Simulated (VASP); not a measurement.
## Ta2NbN3: single point with PBE

The system is Ta2NbN3.

```
CELL_PARAMETERS angstrom
-1.54286 2.21014 4.75440
1.54286 -2.21014 4.75440
1.54286 2.21014 -4.75440
ATOMIC_POSITIONS crystal
Ta 0.65942 0.65942 0.00000
Ta 0.34058 0.34058 0.00000
Nb 0.00000 0.00000 0.00000
N 0.17451 0.67451 0.50000
N 0.82549 0.32549 0.50000
N 0.50000 0.00000 0.50000
```

```
Program                : VASP 6.6.1
Task                   : single point
Functional             : PBE
Potentials or basis    : VASP PAW PBE potentials, release 64 (Ta_pv, Nb_sv, N)
Cutoff                 : 600 eV
k mesh                 : 5 × 5 × 5
Occupations            : gaussian, width 0.15 eV
Spin                   : no spin polarisation
Dipole correction      : no
Further INCAR settings : ALGO = Normal; EDIFF = 1e-06; NBANDS = 34
```

```json
{
 "Pressure": "0.0 GPa",
 "Largest force": "0.057 eV/Å",
 "Band gap on the k mesh": "zero (bands 25 and 26 overlap by 2.34 eV)"
}
```

Forces in eV/Å, atoms in the order of the input:
```
Ta   0.000  0.000 -0.057
Ta   0.000  0.000  0.057
Nb   0.000  0.000  0.000
N    0.000  0.000 -0.018
N    0.000  0.000  0.018
N    0.000  0.000  0.000
```

Stress tensor (GPa, compression positive):
```
-0.49  0.00  0.00
 0.00  0.04  0.00
 0.00  0.00  0.49
```

Levels at points of the mesh, in eV from the Fermi level:
```
           k point  band 21  band 22  band 23  band 24  band 25  band 26  band 27  band 28  band 29  band 30
(0.00, 0.00, 0.00)    -3.54    -3.44    -2.15    -2.04    -1.81    -1.43    -0.35     0.06     0.06     1.69
```

Wall time 3.2 min on 1 thread of Intel Xeon 8481C, on a shared host, peak memory 0.35 GiB.

Caveat: the k points lie up to 0.43 Å⁻¹ apart, too coarse for converged energies and pressures of a metal; spin-orbit coupling is left out, which moves the levels of the heavy elements.
